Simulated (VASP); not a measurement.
Write the native input for VASP 6.6.1 that does the following.

```yaml
Task: single point
Functional: PBE
Potentials_or_basis: VASP PAW PBE potentials, release 64 (Cs_sv, Br)
Cutoff: 520 eV
k_mesh: 6 × 6 × 6
Occupations: gaussian, width 0.02 eV
Spin: no spin polarisation
Dipole_correction: no
Further_INCAR_settings: ALGO = Normal; EDIFF = 1e-07; NBANDS = 15
```

The structure of CsBr lies in POSCAR:

```
CsBr
1.0
    4.1482051000      0.1714400000     -0.1714400000
    0.1714400000      4.1482051000     -0.1714400000
   -0.1714400000     -0.1714400000      4.1482051000
Cs Br
1 1
Direct
   -0.0336765206     -0.0336765206      0.0336765206
    0.5336765206      0.5336765206      0.4663234794
```

This cell differs from its parent crystal: strained and its atoms moved.

One way to write it, as run:

INCAR

```
SYSTEM = CsBr
ALGO     = Normal         ! electronic algorithm
EDIFF    = 1E-7           ! SCF threshold, eV
ENCUT    = 520            ! plane-wave cutoff, eV
GGA      = PE             ! functional
ISIF     = 2              ! what is computed and relaxed
ISMEAR   = 0              ! smearing method
LASPH    = .TRUE.         ! aspherical terms in the spheres
LCHARG   = .FALSE.        ! write CHGCAR
LREAL    = .FALSE.        ! projectors in reciprocal space
LWAVE    = .FALSE.        ! write WAVECAR
NBANDS   = 15             ! bands
NELM     = 60             ! most SCF steps
PREC     = Accurate       ! precision mode
SIGMA    = 0.02           ! smearing width, eV
```

KPOINTS

```
k-points
0
G
  6 6 6
  0 0 0
```

Potentials or basis: VASP PAW PBE potentials, release 64 (Cs_sv, Br).

Launch:

```console
$ cat potpaw_PBE.64/Cs_sv/POTCAR potpaw_PBE.64/Br/POTCAR > POTCAR
$ mpirun -np 1 vasp_std > vasp.out
```

It gave:

```yaml
Pressure: 5.1 GPa
Largest_force: 0.542 eV/Å
Band_gap_on_the_k_mesh: 4.94 eV, direct
```

Caveat: the cell differs from its parent crystal (strained and its atoms moved); spin-orbit coupling is left out, which moves the levels of the heavy elements.

It took 28 s on 1 thread of AMD EPYC 7R13 Processor (Zen 3), on a shared host, peak memory 0.16 GiB.
